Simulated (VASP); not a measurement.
# TaN (R3m) in VASP: single point with PBE

Aim: the single point of TaN with PBE.

All numbers are computed with VASP 6.6.1; they aren't measurements. Logs are shortened: lines on timing, memory, paths and dates and some standing lists are left out, and cuts for length are marked.

### Step 1. The cell of the first run

It takes space group R3m (No. 160, trigonal). Conventional cell: a = 3.123 Å, b = 3.123 Å, c = 7.651 Å, α = 90.00°, β = 90.00°, γ = 120.00°. Ta (site symmetry 3m) has 6 N at 2.18 to 2.24 Å within 2.9 Å. N (site symmetry 3m) has 6 Ta at 2.18 to 2.24 Å within 2.9 Å.

### Step 2. Single point, PBE (atoms displaced along a vibrational mode)

Input file INCAR:

```
PREC = Accurate
ENCUT = 600
EDIFF = 1E-6
ISMEAR = 0
SIGMA = 0.15
LREAL = F
LASPH = T
NELM = 120
ALGO = Normal
ISIF = 2
LWAVE = F
LCHARG = F
GGA = PE
NBANDS = 15
GGA_COMPAT = F
```

Input file KPOINTS:

```
Automatic mesh
0
Gamma
  24 24 24
```

Input file POSCAR:

```
TaN
1.0
    0.0000000000      2.2086347780      2.2086347780
    2.2086347780      0.0000000000      2.2086347780
    2.2086347780      2.2086347780      0.0000000000
Ta N
1 1
Direct
    0.4994941205      0.4994941205      0.4994941205
    0.0065351487      0.0065351487      0.0065351487
```

Potentials or basis: VASP PAW PBE potentials, release 64 (Ta_pv, N).

Started as:

```console
> cat potpaw_PBE.64/Ta_pv/POTCAR potpaw_PBE.64/N/POTCAR > POTCAR
> mpirun -np 1 vasp_std > vasp.out
```

OUTCAR:

```text
PREC = Accurate
   ENCUT = 600
   EDIFF = 1E-6
   ISMEAR = 0
   LREAL = F
   LASPH = T
   NELM = 120
   ISIF = 2
   GGA = PE

 ion  position               nearest neighbor table
   1  0.499  0.499  0.499-   2 2.18   2 2.18   2 2.18   2 2.24   2 2.24   2 2.24
   2  0.007  0.007  0.007-   1 2.18   1 2.18   1 2.18   1 2.24   1 2.24   1 2.24

  LATTYP: Found a face centered cubic cell.
 ALAT       =     4.4172695560

  Lattice vectors:

 A1 = (   0.0000000000,   2.2086347780,   2.2086347780)
 A2 = (   2.2086347780,   0.0000000000,   2.2086347780)
 A3 = (   2.2086347780,   2.2086347780,   0.0000000000)

Analysis of symmetry for initial positions (statically):
=====================================================================
 Subroutine PRICEL returns:
 Original cell was already a primitive cell.

 Routine SETGRP: Setting up the symmetry group for a
 face centered cubic supercell.

 Subroutine GETGRP returns: Found  6 space group operations
 (whereof  6 operations were pure point group operations)
 out of a pool of 48 trial point group operations.

The static configuration has the point symmetry C_3v.

Analysis of symmetry for dynamics (positions and initial velocities):
=====================================================================
 Subroutine PRICEL returns:
 Original cell was already a primitive cell.

 Routine SETGRP: Setting up the symmetry group for a
 face centered cubic supercell.

 Subroutine GETGRP returns: Found  6 space group operations
 (whereof  6 operations were pure point group operations)
 out of a pool of 48 trial point group operations.

The dynamic configuration has the point symmetry C_3v.

 Subroutine INISYM returns: Found  6 space group operations
 (whereof  6 operations are pure point group operations),
 and found     1 'primitive' translations

----------------------------------------------------------------------------------------

                                     Primitive cell

  volume of cell :      21.5477

  direct lattice vectors                    reciprocal lattice vectors
     0.000000000  2.208634778  2.208634778    -0.226384192  0.226384192  0.226384192
     2.208634778  0.000000000  2.208634778     0.226384192 -0.226384192  0.226384192
     2.208634778  2.208634778  0.000000000     0.226384192  0.226384192 -0.226384192

  length of vectors
     3.123481257  3.123481257  3.123481257     0.392108923  0.392108923  0.392108923

  position of ions in fractional coordinates (direct lattice)
     0.499494121  0.499494121  0.499494121
     0.006535149  0.006535149  0.006535149

  ion indices of the primitive-cell ions
   primitive index   ion index
                 1           1
                 2           2

----------------------------------------------------------------------------------------

 KPOINTS: Automatic mesh

Automatic generation of k-mesh.
 Grid dimensions read from file:
 generate k-points for:   24   24   24

 Generating k-lattice:

  Cartesian coordinates                     Fractional coordinates (reciprocal lattice)
    -0.009432675  0.009432675  0.009432675     0.041666667  0.000000000  0.000000000
     0.009432675 -0.009432675  0.009432675     0.000000000  0.041666667  0.000000000
     0.009432675  0.009432675 -0.009432675     0.000000000  0.000000000  0.041666667

  Length of vectors
     0.016337872  0.016337872  0.016337872

  Shift w.r.t. Gamma in fractional coordinates (k-lattice)
     0.000000000  0.000000000  0.000000000

 Subroutine IBZKPT returns following result:
 ===========================================

 Found   1313 irreducible k-points:

 Following reciprocal coordinates:
            Coordinates               Weight
  0.000000  0.000000  0.000000      1.000000
  0.041667  0.000000  0.000000      6.000000
  0.041667  0.041667  0.041667      2.000000
  0.083333  0.000000  0.000000      6.000000
  0.083333  0.083333  0.083333      2.000000
  0.125000  0.000000  0.000000      6.000000
[... 16 lines left out ...]
  0.458333  0.458333  0.458333      2.000000
  0.500000  0.000000  0.000000      3.000000
 [... further k-points ...]
   k-points           NKPTS =   1313   k-points in BZ     NKDIM =   1313   number of bands    NBANDS=     15
   number of dos      NEDOS =    301   number of ions     NIONS =      2
   total plane-waves  NPLWV =  21952
   dimension x,y,z NGX =    28 NGY =   28 NGZ =   28
   dimension x,y,z NGXF=    56 NGYF=   56 NGZF=   56
   ions per type =               1   1
   NGX,Y,Z   is equivalent  to a cutoff of  14.90, 14.90, 14.90 a.u.
   NGXF,Y,Z  is equivalent  to a cutoff of  29.81, 29.81, 29.81 a.u.
 SYSTEM =  unknown system
   PREC   = accura    normal or accurate (medium, high low for compatibility)
   ISTART =      0    job   : 0-new  1-cont  2-samecut
   ICHARG =      2    charge: 1-file 2-atom 10-const
   ISPIN  =      1    spin polarized calculation?
   LNONCOLLINEAR =      F non collinear calculations
   LSORBIT =      F    spin-orbit coupling
   LASPH  =      T    aspherical Exc in radial PAW
   ENCUT  =  600.0 eV  44.10 Ry    6.64 a.u.   6.24  6.24  6.24*2*pi/ulx,y,z
   NELM   =    120;   NELMIN=  2; NELMDL= -5     # of ELM steps
   EDIFF  = 0.1E-05   stopping-criterion for ELM
   LREAL  =      F    real-space projection
   EDIFFG = 0.1E-04   stopping-criterion for IOM
   NSW    =      0    number of steps for IOM
   IBRION =     -1    ionic relax: 0-MD 1-quasi-New 2-CG
   NFREE  =      0    steps in history (QN), initial steepest desc. (CG)
   ISIF   =      2    stress and relaxation
   ISYM   =      2    0-nonsym 1-usesym 2-fastsym
   POTIM  = 0.5000    time-step for ionic-motion
   TEBEG  =    0.0;   TEEND  =   0.0 temperature during run
   PSTRESS=    0.0 pullay stress
   NELECT =      16.0000    total number of electrons
   NUPDOWN=      -1.0000    fix difference up-down
   EMIN   =  10.00;   EMAX   =-10.00  energy-range for DOS
   EFERMI =   0.00;   METHOD = LEGACY
   ISMEAR =     0;   SIGMA  =   0.15  broadening in eV -4-tet -1-fermi 0-gaus
   EFERMI_NEDOS =   21; number of points for ismear=-14 and -15
   IALGO  =     38    algorithm
   IMIX   =      4    mixing-type and parameters
     AMIX     =   0.40;   BMIX     =  1.00
     AMIX_MAG =   1.60;   BMIX_MAG =  1.00
  volume/ion in A,a.u.               =      10.77        72.71
  Fermi-wavevector in a.u.,A,eV,Ry     =   1.482453  2.801430 29.901072  2.197667
  Thomas-Fermi vector in A             =   2.596237
   LORBIT       =      0    0 simple, 1 ext, 2 COOP (PROOUT), +10 PAW based schemes
   GGA     = PE    functional components
   LHFCALC =     F    Hartree Fock is set to
   AEXX    =    0.0000 exact exchange contribution
   IVDW    =     0    specifies the selected vdW correction
   LEPSILON=     F    determine dielectric tensor
   LRPA    =     F    only Hartree local field effects (RPA)
 non-spin polarized calculation
 Gauss-broadening in eV      SIGMA  =   0.15
  energy-cutoff  :      600.00
  volume of cell :       21.55
 maximum number of plane-waves:       745
 NGX is ok and might be reduce to    28

 number of electron      15.9999999 magnetization

 Free energy of the ion-electron system (eV)
  ---------------------------------------------------
  ext. energy  EPLUGINS =         0.00000000
  ---------------------------------------------------
  free energy    TOTEN  =       -21.82352606 eV

  energy without entropy =      -21.81312195  energy(sigma->0) =      -21.81832400

 E-fermi :   9.3872     XC(G=0): -13.3629

 val. band max:        9.3856414816   @ k =   0.2500   0.2083  -0.3750
 cond. band min:       9.3938368535   @ k =   0.0417   0.3750  -0.0833
 fundamental gap:      0.0081953719
 Fermi energy:         9.3872317429

 k-point     1 :       0.0000    0.0000    0.0000
  band No.  band energies     occupation
      1     -26.4030      2.00000
      2     -26.4030      2.00000
      3     -26.4028      2.00000
      4      -9.3582      2.00000
      5       5.5069      2.00000
      6       5.5441      2.00000
      7       5.5441      2.00000
      8       7.3567      2.00000
      9       7.3567      2.00000
     10       7.4487      2.00000
     11       9.5067      0.26009
     12       9.5067      0.26008
     13      10.7941      0.00000
     14      18.7876      0.00000
     15      21.7365      0.00000

 k-point     2 :       0.0417    0.0000    0.0000
  band No.  band energies     occupation
      1     -26.4180      2.00000
      2     -26.4044      2.00000
      3     -26.4041      2.00000
      4      -9.3169      2.00000
      5       5.2122      2.00000
      6       5.3949      2.00000
      7       5.4768      2.00000
      8       7.3926      2.00000
      9       7.4211      2.00000
     10       7.5520      2.00000
     11       9.6830      0.00529
     12       9.6885      0.00450
     13      10.9293      0.00000
     14      18.9177      0.00000
     15      21.7364      0.00000

 k-point     3 :       0.0417    0.0417    0.0417
  band No.  band energies     occupation
      1     -26.4177      2.00000
      2     -26.4044      2.00000
      3     -26.4044      2.00000
      4      -9.3169      2.00000
      5       5.2816      2.00000
      6       5.3928      2.00000
      7       5.3928      2.00000
      8       7.4247      2.00000
      9       7.4247      2.00000
     10       7.5411      2.00000
     11       9.6815      0.00553
     12       9.6815      0.00553
     13      10.9297      0.00000
     14      18.9179      0.00000
     15      21.7364      0.00000
[... 343 lines left out ...]
 k-point    23 :       0.4583    0.4583    0.4583
  band No.  band energies     occupation
      1     -27.1989      2.00000
      2     -26.4810      2.00000
      3     -26.4810      2.00000
      4      -6.4973      2.00000
      5      -0.7658      2.00000
      6       1.9403      2.00000
      7       1.9403      2.00000
      8      11.0805      0.00000
      9      11.1643      0.00000
     10      11.1643      0.00000
     11      13.4470      0.00000
     12      16.6397      0.00000
     13      16.6397      0.00000
     14      20.7678      0.00000
     15      21.7577      0.00000

 k-point    24 :       0.5000    0.0000    0.0000
  band No.  band energies     occupation
      1     -27.2134      2.00000
      2     -26.4826      2.00000
      3     -26.4821      2.00000
      4      -6.4215      2.00000
      5      -0.8680      2.00000
      6       1.9154      2.00000
      7       1.9294      2.00000
      8      11.2431      0.00000
      9      11.2491      0.00000
     10      11.3460      0.00000
     11      13.1432      0.00000
     12      16.7618      0.00000
     13      16.7903      0.00000
     14      20.7931      0.00000
     15      21.5672      0.00000

 [... further k-points ...]

------------------------ aborting loop because EDIFF is reached ----------------------------------------

  FORCE on cell =-STRESS in cart. coord.  units (eV):
  Direction    XX          YY          ZZ          XY          YZ          ZX
  --------------------------------------------------------------------------------------
  -------------------------------------------------------------------------------------
  Total        0.1502056      0.1502056      0.1502056     -0.0200691     -0.0200691     -0.0200691
  in kB       11.1685071     11.1685071     11.1685071     -1.4922305     -1.4922305     -1.4922305
  external PRESSURE =      11.1685071 kB  Pullay stress =       0.0000000 kB

 VOLUME and BASIS-vectors are now :
 -----------------------------------------------------------------------------
  energy-cutoff  :      600.00
  volume of cell :       21.55
      direct lattice vectors                 reciprocal lattice vectors
     0.000000000  2.208634778  2.208634778    -0.226384192  0.226384192  0.226384192
     2.208634778  0.000000000  2.208634778     0.226384192 -0.226384192  0.226384192
     2.208634778  2.208634778  0.000000000     0.226384192  0.226384192 -0.226384192

 POSITION                                       TOTAL-FORCE (eV/Angst)
 -----------------------------------------------------------------------------------
      2.20640      2.20640      2.20640         0.221543      0.221543      0.221543
      0.02887      0.02887      0.02887        -0.221543     -0.221543     -0.221543
 -----------------------------------------------------------------------------------
    total drift:                               -0.000023     -0.000023     -0.000023

  FREE ENERGIE OF THE ION-ELECTRON SYSTEM (eV)
  ---------------------------------------------------
  free  energy   TOTEN  =       -21.8235260609 eV

  energy  without entropy=      -21.8131219484  energy(sigma->0) =      -21.81832400
```

Wall time 5.2 min (1 thread of Oxide Virtual Turin-like, shared host); peak memory 0.58 GiB.

What came out:

```
Free energy            : -21.8235 eV
Pressure               : 1.1 GPa
Largest force          : 0.384 eV/Å
Band gap on the k mesh : zero (bands 8 and 9 overlap by 3.91 eV)
```

Forces on the atoms (eV/Å):
```
Ta   0.222  0.222  0.222
N   -0.222 -0.222 -0.222
```

Stress tensor (GPa, compression positive):
```
 1.12 -0.15 -0.15
-0.15  1.12 -0.15
-0.15 -0.15  1.12
```

Caveat: the cell differs from its parent crystal (atoms displaced along a vibrational mode); spin-orbit coupling is left out, which moves the levels of the heavy elements.
